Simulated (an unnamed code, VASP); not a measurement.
## Pt: VASP beside the unnamed code

```xyz
8
Lattice="5.0426 0.0000 0.0000 0.0000 5.0426 0.0000 0.0000 0.0000 5.0426" Properties=species:S:1:pos:R:3 pbc="T T T"
Pt    2.5213    2.5213    2.5213
Pt    0.0000    0.0000    0.0000
Pt    1.2607    0.0000    2.5213
Pt    2.5213    1.2607    0.0000
Pt    2.5213    3.7820    0.0000
Pt    3.7820    0.0000    2.5213
Pt    0.0000    2.5213    3.7820
Pt    0.0000    2.5213    1.2607
```

Alike in both runs: task relaxation of cell and atoms; functional PBEsol; k mesh 4 × 4 × 4; occupations gaussian, width 0.1 eV; no spin polarisation.

|  | VASP | unnamed code |
| --- | --- | --- |
| version | VASP 6.6.1 | unnamed code |
| potentials or method | VASP PAW PBE potentials, release 64 (Pt) | scalar-relativistic, plane waves, PAW |
| plane-wave cutoff (eV) | 600 | 420 |
| valence electrons in the cell | 80 | 144 |

The unnamed code gave:

```
gap on the k mesh at the Fermi level, each at its own relaxed structure (eV)  : none
relaxed volume (Å³/atom)                                                      : 15.58
relaxed length of the cell vector where the two differ most in proportion (Å) : 4.996
```

Task: Which values does VASP return?

Result: gap on the k mesh at the Fermi level, each at its own relaxed structure (eV): none; relaxed volume (Å³/atom): 15.58; relaxed length of the cell vector where the two differ most in proportion (Å): 4.995.

VASP's potentials were made for PBE, not for PBEsol. A gap of «none» marks a metal or a gap that the smearing closes. VASP's potentials hold 80 valence electrons a cell and the unnamed code's 144, so a difference there can come from the potentials and not from the codes.

Spin-orbit coupling is off throughout.
